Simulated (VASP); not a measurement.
# Ho2BN3 (P6/mmm) in VASP: a series of runs

Ho2BN3 is run at these levels: PBE; tasks: single point, relaxation of cell and atoms.

Program: VASP 6.6.1. These are calculated values, not measurements. Logs are shortened: lines on timing, memory, paths and dates and some standing lists are left out, and cuts for length are marked.

**1. The cell of the first run**

Symmetry: P6/mmm, No. 191, hexagonal system. The conventional cell has a = 5.367 Å, b = 5.367 Å, c = 4.239 Å, α = 90.00°, β = 90.00°, γ = 120.00°. Within 2.1 Å of Ho (site symmetry -6m2) lie 3 N at 1.55 Å. B (site symmetry 6/mmm) has 6 N at 2.68 Å and 6 Ho at 3.10 Å within 3.5 Å. N (site symmetry mmm) has 2 Ho at 1.55 Å within 2.1 Å.

The cell was generated, and may not be a known phase.

**2. Single point, PBE**

The input, INCAR:

```
PREC = Accurate ; ENCUT = 600
EDIFF = 1E-6 ; ISMEAR = 0
SIGMA = 0.1 ; LREAL = F
LASPH = T ; NELM = 200
ALGO = Normal ; ISIF = 2
LWAVE = F ; LCHARG = F
GGA = PE ; NBANDS = 27
GGA_COMPAT = F ; LMAXMIX = 6
```

The input, KPOINTS:

```
regular mesh
0
Gamma
  6 6 4
```

The input, POSCAR:

```
Ho2BN3
1.0
    5.3671909600      0.0000000000      0.0000000000
   -2.6835954800      4.6481237200      0.0000000000
    0.0000000000      0.0000000000      4.2388377800
Ho B N
2 1 3
Direct
    0.3333333300      0.6666666700      0.0000000000
    0.6666666700      0.3333333300      0.0000000000
    0.0000000000      0.0000000000      0.0000000000
    0.5000000000      0.0000000000      0.0000000000
    0.0000000000      0.5000000000      0.0000000000
    0.5000000000      0.5000000000      0.0000000000
```

Potentials or basis: VASP PAW PBE potentials, release 64 (Ho_3, B, N), 4f in core.

Started as:

```sh
cat potpaw_PBE.64/Ho_3/POTCAR potpaw_PBE.64/B/POTCAR potpaw_PBE.64/N/POTCAR > POTCAR
mpirun -np 1 vasp_std > vasp.out
```

OUTCAR:

```text
PREC = Accurate
   ENCUT = 600
   EDIFF = 1E-6
   ISMEAR = 0
   LREAL = F
   LASPH = T
   NELM = 200
   ISIF = 2
   GGA = PE

 ion  position               nearest neighbor table
   1  0.333  0.667  0.000-   5 1.55   4 1.55   6 1.55   2 3.10   2 3.10   2 3.10
   2  0.667  0.333  0.000-   5 1.55   4 1.55   6 1.55   1 3.10   1 3.10   1 3.10
   3  0.000  0.000  0.000-
   4  0.500  0.000  0.000-   1 1.55   2 1.55
   5  0.000  0.500  0.000-   1 1.55   2 1.55
   6  0.500  0.500  0.000-   1 1.55   2 1.55

  LATTYP: Found a hexagonal cell.
 ALAT       =     5.3671909600
 C/A-ratio  =     0.7897683931

  Lattice vectors:

 A1 = (   5.3671909600,   0.0000000000,   0.0000000000)
 A2 = (  -2.6835954800,   4.6481237200,   0.0000000000)
 A3 = (   0.0000000000,   0.0000000000,   4.2388377800)

Analysis of symmetry for initial positions (statically):
=====================================================================
 Subroutine PRICEL returns:
 Original cell was already a primitive cell.

 Routine SETGRP: Setting up the symmetry group for a
 hexagonal supercell.

 Subroutine GETGRP returns: Found 24 space group operations
 (whereof 24 operations were pure point group operations)
 out of a pool of 24 trial point group operations.

The static configuration has the point symmetry D_6h.

Analysis of symmetry for dynamics (positions and initial velocities):
=====================================================================
 Subroutine PRICEL returns:
 Original cell was already a primitive cell.

 Routine SETGRP: Setting up the symmetry group for a
 hexagonal supercell.

 Subroutine GETGRP returns: Found 24 space group operations
 (whereof 24 operations were pure point group operations)
 out of a pool of 24 trial point group operations.

The dynamic configuration has the point symmetry D_6h.

 Subroutine INISYM returns: Found 24 space group operations
 (whereof 24 operations are pure point group operations),
 and found     1 'primitive' translations

----------------------------------------------------------------------------------------

                                     Primitive cell

  volume of cell :     105.7478

  direct lattice vectors                    reciprocal lattice vectors
     5.367190960  0.000000000  0.000000000     0.186317202  0.107570286  0.000000000
    -2.683595480  4.648123720  0.000000000     0.000000000  0.215140573  0.000000000
     0.000000000  0.000000000  4.238837780     0.000000000  0.000000000  0.235913723

  length of vectors
     5.367190960  5.367190961  4.238837780     0.215140573  0.215140573  0.235913723

  position of ions in fractional coordinates (direct lattice)
     0.333333330  0.666666670  0.000000000
     0.666666670  0.333333330  0.000000000
     0.000000000  0.000000000  0.000000000
     0.500000000  0.000000000  0.000000000
     0.000000000  0.500000000  0.000000000
     0.500000000  0.500000000  0.000000000

  ion indices of the primitive-cell ions
   primitive index   ion index
                 1           1
                 2           2
                 3           3
                 4           4
                 5           5
                 6           6

----------------------------------------------------------------------------------------

 KPOINTS: regular mesh

Automatic generation of k-mesh.
 Grid dimensions read from file:
 generate k-points for:    6    6    4

 Generating k-lattice:

  Cartesian coordinates                     Fractional coordinates (reciprocal lattice)
     0.031052867  0.017928381  0.000000000     0.166666667  0.000000000  0.000000000
     0.000000000  0.035856762  0.000000000     0.000000000  0.166666667  0.000000000
     0.000000000  0.000000000  0.058978431     0.000000000  0.000000000  0.250000000

  Length of vectors
     0.035856762  0.035856762  0.058978431

  Shift w.r.t. Gamma in fractional coordinates (k-lattice)
     0.000000000  0.000000000  0.000000000

 Subroutine IBZKPT returns following result:
 ===========================================

 Found     21 irreducible k-points:

 Following reciprocal coordinates:
            Coordinates               Weight
  0.000000  0.000000  0.000000      1.000000
  0.166667 -0.000000  0.000000      6.000000
  0.333333 -0.000000  0.000000      6.000000
  0.500000  0.000000  0.000000      3.000000
  0.166667  0.166667  0.000000      6.000000
  0.333333  0.166667  0.000000     12.000000
[... 13 lines left out ...]
  0.333333  0.166667  0.500000     12.000000
  0.333333  0.333333  0.500000      2.000000
   k-points           NKPTS =     21   k-points in BZ     NKDIM =     21   number of bands    NBANDS=     27
   number of dos      NEDOS =    301   number of ions     NIONS =      6
   total plane-waves  NPLWV =  82944
   dimension x,y,z NGX =    48 NGY =   48 NGZ =   36
   dimension x,y,z NGXF=    96 NGYF=   96 NGZF=   72
   ions per type =               2   1   3
   NGX,Y,Z   is equivalent  to a cutoff of  14.87, 14.87, 14.12 a.u.
   NGXF,Y,Z  is equivalent  to a cutoff of  29.74, 29.74, 28.24 a.u.
 SYSTEM =  unknown system
   PREC   = accura    normal or accurate (medium, high low for compatibility)
   ISTART =      0    job   : 0-new  1-cont  2-samecut
   ICHARG =      2    charge: 1-file 2-atom 10-const
   ISPIN  =      1    spin polarized calculation?
   LNONCOLLINEAR =      F non collinear calculations
   LSORBIT =      F    spin-orbit coupling
   LASPH  =      T    aspherical Exc in radial PAW
   ENCUT  =  600.0 eV  44.10 Ry    6.64 a.u.  10.72 10.72  8.47*2*pi/ulx,y,z
   NELM   =    200;   NELMIN=  2; NELMDL= -5     # of ELM steps
   EDIFF  = 0.1E-05   stopping-criterion for ELM
   LREAL  =      F    real-space projection
   EDIFFG = 0.1E-04   stopping-criterion for IOM
   NSW    =      0    number of steps for IOM
   IBRION =     -1    ionic relax: 0-MD 1-quasi-New 2-CG
   NFREE  =      0    steps in history (QN), initial steepest desc. (CG)
   ISIF   =      2    stress and relaxation
   ISYM   =      2    0-nonsym 1-usesym 2-fastsym
   POTIM  = 0.5000    time-step for ionic-motion
   TEBEG  =    0.0;   TEEND  =   0.0 temperature during run
   PSTRESS=    0.0 pullay stress
   NELECT =      36.0000    total number of electrons
   NUPDOWN=      -1.0000    fix difference up-down
   EMIN   =  10.00;   EMAX   =-10.00  energy-range for DOS
   EFERMI =   0.00;   METHOD = LEGACY
   ISMEAR =     0;   SIGMA  =   0.10  broadening in eV -4-tet -1-fermi 0-gaus
   EFERMI_NEDOS =   21; number of points for ismear=-14 and -15
   IALGO  =     38    algorithm
   IMIX   =      4    mixing-type and parameters
     AMIX     =   0.40;   BMIX     =  1.00
     AMIX_MAG =   1.60;   BMIX_MAG =  1.00
  volume/ion in A,a.u.               =      17.62       118.94
  Fermi-wavevector in a.u.,A,eV,Ry     =   1.143102  2.160150 17.778505  1.306683
  Thomas-Fermi vector in A             =   2.279799
   LORBIT       =      0    0 simple, 1 ext, 2 COOP (PROOUT), +10 PAW based schemes
   GGA     = PE    functional components
   LHFCALC =     F    Hartree Fock is set to
   AEXX    =    0.0000 exact exchange contribution
   IVDW    =     0    specifies the selected vdW correction
   LEPSILON=     F    determine dielectric tensor
   LRPA    =     F    only Hartree local field effects (RPA)
 non-spin polarized calculation
 Gauss-broadening in eV      SIGMA  =   0.10
  energy-cutoff  :      600.00
  volume of cell :      105.75
 maximum number of plane-waves:      3581
 NGX is ok and might be reduce to    48
   NGX = 21   NGY = 21   NGZ = 17

 number of electron      36.0000000 magnetization

 Free energy of the ion-electron system (eV)
  ---------------------------------------------------
  ext. energy  EPLUGINS =         0.00000000
  ---------------------------------------------------
  free energy    TOTEN  =         3.33359681 eV

  energy without entropy =        3.35883023  energy(sigma->0) =        3.34621352

 E-fermi :   2.4223     XC(G=0):  -8.9442

 val. band max:        2.4211364101   @ k =   0.1667   0.1667   0.2500
 cond. band min:       2.4612102491   @ k =   0.3333   0.3333   0.2500
 fundamental gap:      0.0400738390
 Fermi energy:         2.4222571458

 k-point     1 :       0.0000    0.0000    0.0000
  band No.  band energies     occupation
      1     -25.9149      2.00000
      2     -25.9149      2.00000
      3     -23.6894      2.00000
      4     -23.6894      2.00000
      5     -20.3024      2.00000
      6     -19.6518      2.00000
[... 19 lines left out ...]
     26       7.6361      0.00000
     27       7.6563      0.00000

 k-point     2 :       0.1667   -0.0000    0.0000
  band No.  band energies     occupation
      1     -25.9298      2.00000
      2     -25.8128      2.00000
      3     -23.8446      2.00000
      4     -23.6637      2.00000
      5     -20.2670      2.00000
      6     -19.6937      2.00000
[... 19 lines left out ...]
     26       6.9551      0.00000
     27       8.1140      0.00000

 k-point     3 :       0.3333   -0.0000    0.0000
  band No.  band energies     occupation
      1     -25.9588      2.00000
      2     -25.5470      2.00000
      3     -24.2125      2.00000
      4     -23.6129      2.00000
      5     -20.1742      2.00000
      6     -19.7995      2.00000
[... 19 lines left out ...]
     26       8.3372      0.00000
     27       8.4014      0.00000

 k-point     4 :       0.5000    0.0000    0.0000
  band No.  band energies     occupation
      1     -25.9729      2.00000
      2     -25.3417      2.00000
      3     -24.4672      2.00000
      4     -23.5879      2.00000
      5     -20.0981      2.00000
      6     -19.8820      2.00000
[... 19 lines left out ...]
     26       8.0592      0.00000
     27       8.3397      0.00000
[... 426 lines left out ...]
      4     -23.6158      2.00000
      5     -20.2629      2.00000
      6     -19.8200      2.00000
[... 19 lines left out ...]
     26       7.3285      0.00000
     27       7.8398      0.00000

 k-point    20 :       0.3333    0.1667    0.5000
  band No.  band energies     occupation
      1     -25.9807      2.00000
      2     -25.3001      2.00000
      3     -24.5078      2.00000
      4     -23.5672      2.00000
      5     -20.1570      2.00000
      6     -19.9358      2.00000
[... 19 lines left out ...]
     26       7.1377      0.00000
     27       8.0042      0.00000

 k-point    21 :       0.3333    0.3333    0.5000
  band No.  band energies     occupation
      1     -25.9989      2.00000
      2     -24.9189      2.00000
      3     -24.9189      2.00000
      4     -23.5369      2.00000
      5     -20.0481      2.00000
      6     -20.0481      2.00000
[... 19 lines left out ...]
     26       7.5642      0.00000
     27       7.5642      0.00000

------------------------ aborting loop because EDIFF is reached ----------------------------------------

  FORCE on cell =-STRESS in cart. coord.  units (eV):
  Direction    XX          YY          ZZ          XY          YZ          ZX
  --------------------------------------------------------------------------------------
  -------------------------------------------------------------------------------------
  Total      151.5154760    151.5154761     -1.6373385      0.0000000     -0.0000000      0.0000000
  in kB     2295.5991420   2295.5991437    -24.8071875      0.0000000     -0.0000000      0.0000000
  external PRESSURE =    1522.1303661 kB  Pullay stress =       0.0000000 kB

 VOLUME and BASIS-vectors are now :
 -----------------------------------------------------------------------------
  energy-cutoff  :      600.00
  volume of cell :      105.75
      direct lattice vectors                 reciprocal lattice vectors
     5.367190960  0.000000000  0.000000000     0.186317202  0.107570286  0.000000000
    -2.683595480  4.648123720  0.000000000     0.000000000  0.215140573  0.000000000
     0.000000000  0.000000000  4.238837780     0.000000000  0.000000000  0.235913723

 POSITION                                       TOTAL-FORCE (eV/Angst)
 -----------------------------------------------------------------------------------
     -0.00000      3.09875      0.00000         0.000000     -0.000000      0.000000
      2.68360      1.54937      0.00000        -0.000000      0.000000     -0.000000
      0.00000      0.00000      0.00000        -0.000000      0.000000     -0.000000
      2.68360      0.00000      0.00000        -0.000000      0.000000     -0.000000
     -1.34180      2.32406      0.00000        -0.000000      0.000000     -0.000000
      1.34180      2.32406      0.00000        -0.000000      0.000000     -0.000000
 -----------------------------------------------------------------------------------
    total drift:                               -0.000000      0.000000      0.000000

  FREE ENERGIE OF THE ION-ELECTRON SYSTEM (eV)
  ---------------------------------------------------
  free  energy   TOTEN  =         3.3335968066 eV

  energy  without entropy=        3.3588302251  energy(sigma->0) =        3.34621352
```

It took 83 s on 1 thread of Intel Xeon Platinum 8259CL at 2.50GHz (Skylake/Cascade Lake), shared host; peak memory 0.31 GiB.

What came out:

```
Free energy            : 3.3336 eV
Pressure               : 152.2 GPa
Band gap on the k mesh : zero (bands 18 and 19 overlap by 0.72 eV)
```

Stress tensor (GPa, compression positive):
```
229.56   0.00   0.00
  0.00 229.56   0.00
  0.00   0.00  -2.48
```

Levels at points of the mesh, in eV from the Fermi level:
```tsv
k point	band 14	band 15	band 16	band 17	band 18	band 19	band 20	band 21	band 22	band 23
(0.00, 0.00, 0.00)	-5.68	-4.03	-3.22	-2.78	-1.01	1.31	1.38	1.38	2.85	3.94
(0.50, 0.00, 0.00)	-4.36	-4.19	-3.96	-1.71	-1.01	0.26	0.97	1.42	1.78	1.79
(0.00, 0.00, 0.50)	-5.33	-4.02	-3.48	-3.16	0.05	1.56	1.56	2.73	2.73	3.62
(0.50, 0.00, 0.50)	-4.69	-4.09	-3.75	-1.67	-0.49	0.50	1.46	1.79	1.97	3.27
```

Caveat: the k points lie up to 0.37 Å⁻¹ apart, too coarse for converged energies and pressures of a metal; spin-orbit coupling is left out, which moves the levels of the heavy elements; the 4f electrons are frozen in the core, so they carry no moment and show no levels; the run has no spin polarisation.

(Continued in part 2 of 3.)

The gap in the log of VASP goes by the Fermi energy; the results here count the filled bands.